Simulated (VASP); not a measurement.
# HfSeS in VASP: a series of runs

HfSeS is run at these levels: PBE+D3(BJ); tasks: single point.

All numbers are computed with VASP 6.6.1; they aren't measurements. Logs are shortened: lines on timing, memory, paths and dates and some standing lists are left out, and cuts for length are marked.

## 1. The cell of the first run

The cell holds a slab with vacuum, 3 atoms: a = 3.737 Å, b = 3.737 Å, c = 32.000 Å, α = 90.00°, β = 90.00°, γ = 120.00°.

## 2. Single point, PBE+D3(BJ)

INCAR

```
SYSTEM = HfSeS
PREC     = Accurate       ! precision mode
ENCUT    = 400            ! plane-wave cutoff, eV
EDIFF    = 1E-6           ! SCF threshold, eV
ISMEAR   = 0              ! smearing method
SIGMA    = 0.02           ! smearing width, eV
LREAL    = .FALSE.        ! projectors in reciprocal space
LASPH    = .TRUE.         ! aspherical terms in the spheres
NELM     = 120            ! most SCF steps
ALGO     = Normal         ! electronic algorithm
ISIF     = 2              ! what is computed and relaxed
LWAVE    = .FALSE.        ! write WAVECAR
LCHARG   = .TRUE.         ! write CHGCAR
LDIPOL   = .TRUE.       
IDIPOL   = 3            
DIPOL    = 0.5 0.5 0.500
GGA      = PE             ! functional
IVDW     = 12             ! dispersion correction
LELF     = .TRUE.         ! ELF
LVHAR    = .TRUE.       
LVACPOTAV= .TRUE.       
NBANDS   = 18             ! bands
GGA_COMPAT= .FALSE.      
NELMDL   = -8
```

KPOINTS

```
regular mesh
0
G
  9 9 1
  0 0 0
```

POSCAR

```
HfSeS
1.0
    3.7370000000      0.0000000000      0.0000000000
   -1.8685000000      3.2363369339      0.0000000000
    0.0000000000      0.0000000000     32.0000000000
Hf S Se
1 1 1
Direct
    0.0000000000      0.0000000000      0.5024325377
    0.3333333333      0.6666666667      0.5462213176
    0.6666666667      0.3333333333      0.4513463176
```

Potentials or basis: VASP PAW PBE potentials, release 64 (Hf_pv, S, Se).

Started as:

```sh
cat potpaw_PBE.64/Hf_pv/POTCAR potpaw_PBE.64/S/POTCAR potpaw_PBE.64/Se/POTCAR > POTCAR
mpirun -np 1 vasp_std > vasp.out
```

OUTCAR:

```text
SYSTEM = HfSeS
   PREC = Accurate
   ENCUT = 400
   EDIFF = 1E-6
   ISMEAR = 0
   LREAL = .FALSE.
   LASPH = .TRUE.
   NELM = 120
   ISIF = 2
   GGA = PE
   IVDW = 12
   NELMDL = -8
 IVDW          = 12

 ion  position               nearest neighbor table
   1  0.000  0.000  0.502-   2 2.57   2 2.57   2 2.57   3 2.71   3 2.71   3 2.71
   2  0.333  0.667  0.546-   1 2.57   1 2.57   1 2.57
   3  0.667  0.333  0.451-   1 2.71   1 2.71   1 2.71

  LATTYP: Found a hexagonal cell.
 ALAT       =     3.7370000000
 C/A-ratio  =     8.5630184640

  Lattice vectors:

 A1 = (   3.7370000000,   0.0000000000,   0.0000000000)
 A2 = (  -1.8685000000,   3.2363369339,   0.0000000000)
 A3 = (   0.0000000000,   0.0000000000,  32.0000000000)

Analysis of symmetry for initial positions (statically):
=====================================================================
 Subroutine PRICEL returns:
 Original cell was already a primitive cell.

 Routine SETGRP: Setting up the symmetry group for a
 hexagonal supercell.

 Subroutine GETGRP returns: Found  6 space group operations
 (whereof  6 operations were pure point group operations)
 out of a pool of 24 trial point group operations.

The static configuration has the point symmetry C_3v.

Analysis of symmetry for dynamics (positions and initial velocities):
=====================================================================
 Subroutine PRICEL returns:
 Original cell was already a primitive cell.

 Routine SETGRP: Setting up the symmetry group for a
 hexagonal supercell.

 Subroutine GETGRP returns: Found  6 space group operations
 (whereof  6 operations were pure point group operations)
 out of a pool of 24 trial point group operations.

The dynamic configuration has the point symmetry C_3v.

 Subroutine INISYM returns: Found  6 space group operations
 (whereof  6 operations are pure point group operations),
 and found     1 'primitive' translations

----------------------------------------------------------------------------------------

                                     Primitive cell

  volume of cell :     387.0141

  direct lattice vectors                    reciprocal lattice vectors
     3.737000000  0.000000000  0.000000000     0.267594327  0.154495657  0.000000000
    -1.868500000  3.236336934  0.000000000     0.000000000  0.308991313  0.000000000
     0.000000000  0.000000000 32.000000000     0.000000000  0.000000000  0.031250000

  length of vectors
     3.737000000  3.737000000 32.000000000     0.308991313  0.308991313  0.031250000

  position of ions in fractional coordinates (direct lattice)
     0.000000000  0.000000000  0.502432538
     0.333333333  0.666666667  0.546221318
     0.666666667  0.333333333  0.451346318

  ion indices of the primitive-cell ions
   primitive index   ion index
                 1           1
                 2           2
                 3           3

----------------------------------------------------------------------------------------

 KPOINTS: regular mesh

Automatic generation of k-mesh.
 Grid dimensions read from file:
 generate k-points for:    9    9    1

 Generating k-lattice:

  Cartesian coordinates                     Fractional coordinates (reciprocal lattice)
     0.029732703  0.017166184  0.000000000     0.111111111 -0.000000000  0.000000000
     0.000000000  0.034332368  0.000000000     0.000000000  0.111111111  0.000000000
     0.000000000  0.000000000  0.031250000     0.000000000  0.000000000  1.000000000

  Length of vectors
     0.034332368  0.034332368  0.031250000

  Shift w.r.t. Gamma in fractional coordinates (k-lattice)
     0.000000000  0.000000000  0.000000000

 Subroutine IBZKPT returns following result:
 ===========================================

 Found     12 irreducible k-points:

 Following reciprocal coordinates:
            Coordinates               Weight
  0.000000  0.000000  0.000000      1.000000
  0.111111  0.000000  0.000000      6.000000
  0.222222  0.000000  0.000000      6.000000
  0.333333  0.000000  0.000000      6.000000
  0.444444  0.000000  0.000000      6.000000
  0.111111  0.111111  0.000000      6.000000
  0.222222  0.111111  0.000000     12.000000
  0.333333  0.111111  0.000000     12.000000
  0.444444  0.111111  0.000000      6.000000
  0.222222  0.222222  0.000000      6.000000
  0.333333  0.222222  0.000000     12.000000
  0.333333  0.333333  0.000000      2.000000
   k-points           NKPTS =     12   k-points in BZ     NKDIM =     12   number of bands    NBANDS=     18
   number of dos      NEDOS =    301   number of ions     NIONS =      3
   total plane-waves  NPLWV = 120960
   dimension x,y,z NGX =    24 NGY =   24 NGZ =  210
   dimension x,y,z NGXF=    48 NGYF=   48 NGZF=  420
   ions per type =               1   1   1
   NGX,Y,Z   is equivalent  to a cutoff of  10.68, 10.68, 10.91 a.u.
   NGXF,Y,Z  is equivalent  to a cutoff of  21.35, 21.35, 21.82 a.u.
 SYSTEM =  HfSeS
   PREC   = accura    normal or accurate (medium, high low for compatibility)
   ISTART =      0    job   : 0-new  1-cont  2-samecut
   ICHARG =      2    charge: 1-file 2-atom 10-const
   ISPIN  =      1    spin polarized calculation?
   LNONCOLLINEAR =      F non collinear calculations
   LSORBIT =      F    spin-orbit coupling
   LASPH  =      T    aspherical Exc in radial PAW
   ENCUT  =  400.0 eV  29.40 Ry    5.42 a.u.   6.09  6.09 52.18*2*pi/ulx,y,z
   NELM   =    120;   NELMIN=  2; NELMDL= -8     # of ELM steps
   EDIFF  = 0.1E-05   stopping-criterion for ELM
   LREAL  =      F    real-space projection
   EDIFFG = 0.1E-04   stopping-criterion for IOM
   NSW    =      0    number of steps for IOM
   IBRION =     -1    ionic relax: 0-MD 1-quasi-New 2-CG
   NFREE  =      0    steps in history (QN), initial steepest desc. (CG)
   ISIF   =      2    stress and relaxation
   ISYM   =      2    0-nonsym 1-usesym 2-fastsym
   POTIM  = 0.5000    time-step for ionic-motion
   TEBEG  =    0.0;   TEEND  =   0.0 temperature during run
   PSTRESS=    0.0 pullay stress
   NELECT =      22.0000    total number of electrons
   NUPDOWN=      -1.0000    fix difference up-down
   EMIN   =  10.00;   EMAX   =-10.00  energy-range for DOS
   EFERMI =   0.00;   METHOD = LEGACY
   ISMEAR =     0;   SIGMA  =   0.02  broadening in eV -4-tet -1-fermi 0-gaus
   EFERMI_NEDOS =   21; number of points for ismear=-14 and -15
   IALGO  =     38    algorithm
   IMIX   =      4    mixing-type and parameters
     AMIX     =   0.40;   BMIX     =  1.00
     AMIX_MAG =   1.60;   BMIX_MAG =  1.00
  volume/ion in A,a.u.               =     129.00       870.57
  Fermi-wavevector in a.u.,A,eV,Ry     =   0.629468  1.189521  5.391031  0.396230
  Thomas-Fermi vector in A             =   1.691767
   LORBIT       =      0    0 simple, 1 ext, 2 COOP (PROOUT), +10 PAW based schemes
   GGA     = PE    functional components
   LHFCALC =     F    Hartree Fock is set to
   AEXX    =    0.0000 exact exchange contribution
   IVDW    =    12    specifies the selected vdW correction
   LEPSILON=     F    determine dielectric tensor
   LRPA    =     F    only Hartree local field effects (RPA)
 non-spin polarized calculation
 Gauss-broadening in eV      SIGMA  =   0.02
  energy-cutoff  :      400.00
  volume of cell :      387.01
 maximum number of plane-waves:      7088
   NGX = 13   NGY = 13   NGZ =105

 dipolmoment           0.000000      0.000000      0.005051 electrons x Angstroem

 number of electron      22.0000006 magnetization

 dipolmoment           0.000000      0.000000     -0.000997 electrons x Angstroem

 Free energy of the ion-electron system (eV)
  ---------------------------------------------------
  ext. energy  EPLUGINS =         0.00000000
  ---------------------------------------------------
  free energy    TOTEN  =       -21.93515134 eV

  energy without entropy =      -21.93515134  energy(sigma->0) =      -21.93515134

 E-fermi :  -4.0022     XC(G=0):  -2.1211

 val. band max:       -4.1826921790   @ k =   0.0000   0.0000   0.0000
 cond. band min:      -3.2859524376   @ k =   0.4444   0.0000   0.0000
 fundamental gap:      0.8967397414
 Fermi energy:        -4.0022062367

 k-point     1 :       0.0000    0.0000    0.0000
  band No.  band energies     occupation
      1     -35.3544      2.00000
      2     -35.2773      2.00000
      3     -35.2773      2.00000
      4     -17.2137      2.00000
      5     -16.0589      2.00000
      6      -8.4288      2.00000
[... 10 lines left out ...]
     17       0.9446      0.00000
     18       1.3099      0.00000

 k-point     2 :       0.1111    0.0000    0.0000
  band No.  band energies     occupation
      1     -35.3513      2.00000
      2     -35.2933      2.00000
      3     -35.2810      2.00000
      4     -17.0922      2.00000
      5     -16.0545      2.00000
      6      -8.2887      2.00000
[... 10 lines left out ...]
     17       0.8737      0.00000
     18       1.5528      0.00000

 k-point     3 :       0.2222    0.0000    0.0000
  band No.  band energies     occupation
      1     -35.3439      2.00000
      2     -35.3330      2.00000
      3     -35.2902      2.00000
      4     -16.7700      2.00000
      5     -16.0389      2.00000
      6      -8.0126      2.00000
[... 10 lines left out ...]
     17       1.7348      0.00000
     18       2.1209      0.00000

 k-point     4 :       0.3333    0.0000    0.0000
  band No.  band energies     occupation
      1     -35.3789      2.00000
      2     -35.3341      2.00000
      3     -35.3006      2.00000
      4     -16.3977      2.00000
      5     -15.9835      2.00000
      6      -8.3864      2.00000
[... 123 lines left out ...]
      4     -16.2127      2.00000
      5     -15.9693      2.00000
      6      -8.2449      2.00000
[... 10 lines left out ...]
     17       2.8767      0.00000
     18       3.0055      0.00000

 k-point    11 :       0.3333    0.2222    0.0000
  band No.  band energies     occupation
      1     -35.3910      2.00000
      2     -35.3407      2.00000
      3     -35.3259      2.00000
      4     -16.0860      2.00000
      5     -15.8494      2.00000
      6      -8.4845      2.00000
[... 10 lines left out ...]
     17       2.6330      0.00000
     18       3.2258      0.00000

 k-point    12 :       0.3333    0.3333    0.0000
  band No.  band energies     occupation
      1     -35.3727      2.00000
      2     -35.3685      2.00000
      3     -35.3245      2.00000
      4     -16.0328      2.00000
      5     -15.8172      2.00000
      6      -8.1248      2.00000
[... 10 lines left out ...]
     17       2.7996      0.00000
     18       3.9518      0.00000

------------------------ aborting loop because EDIFF is reached ----------------------------------------

 vacuum level on the upper side and lower side of the slab       (xc-potential included)        -0.140        -0.136

 Edisp (eV)   -0.69824

 E8    (eV) :    -0.3302

  FORCE on cell =-STRESS in cart. coord.  units (eV):
  Direction    XX          YY          ZZ          XY          YZ          ZX
  --------------------------------------------------------------------------------------
  -------------------------------------------------------------------------------------
  Total      -1.77798    -1.77798    -1.06479    -0.00000     0.00000     0.00000
  in kB      -7.36056    -7.36056    -4.40808    -0.00000     0.00000     0.00000
  external pressure =       -6.38 kB  Pullay stress =        0.00 kB

 VOLUME and BASIS-vectors are now :
 -----------------------------------------------------------------------------
  energy-cutoff  :      400.00
  volume of cell :      387.01
      direct lattice vectors                 reciprocal lattice vectors
     3.737000000  0.000000000  0.000000000     0.267594327  0.154495657  0.000000000
    -1.868500000  3.236336934  0.000000000     0.000000000  0.308991313  0.000000000
     0.000000000  0.000000000 32.000000000     0.000000000  0.000000000  0.031250000

 POSITION                                       TOTAL-FORCE (eV/Angst)
 -----------------------------------------------------------------------------------
      0.00000      0.00000     16.07784         0.000000     -0.000000      0.033607
     -0.00000      2.15756     17.47908         0.000000     -0.000000     -0.360590
      1.86850      1.07878     14.44308        -0.000000      0.000000      0.326982
 -----------------------------------------------------------------------------------
    total drift:                               -0.000000      0.000000     -0.000394

  FREE ENERGIE OF THE ION-ELECTRON SYSTEM (eV)
  ---------------------------------------------------
  free  energy   TOTEN  =       -22.6333914305 eV

  energy  without entropy=      -22.6333914305  energy(sigma->0) =      -22.63339143

 vacuum level on the upper side and lower side of the slab         1.670         1.685
```

Wall time 97 s (1 thread of Intel Xeon (Emerald Rapids), shared host); peak memory 0.37 GiB.

What came out:

```
Free energy                            : -22.6334 eV
Largest force                          : 0.361 eV/Å
Band gap on the k mesh                 : 0.90 eV (least direct gap 1.65 eV)
Dispersion energy per atom             : -0.233 eV
Ionisation potential of the upper face : 5.85 eV
```

Forces on the atoms (eV/Å):
```
Hf   0.000  0.000  0.034
S    0.000  0.000 -0.361
Se   0.000  0.000  0.327
```

Caveat: spin-orbit coupling is left out, which moves the levels of the heavy elements.

[end of part 1 of 3]

The gap in the log of VASP goes by the Fermi energy; the results here count the filled bands.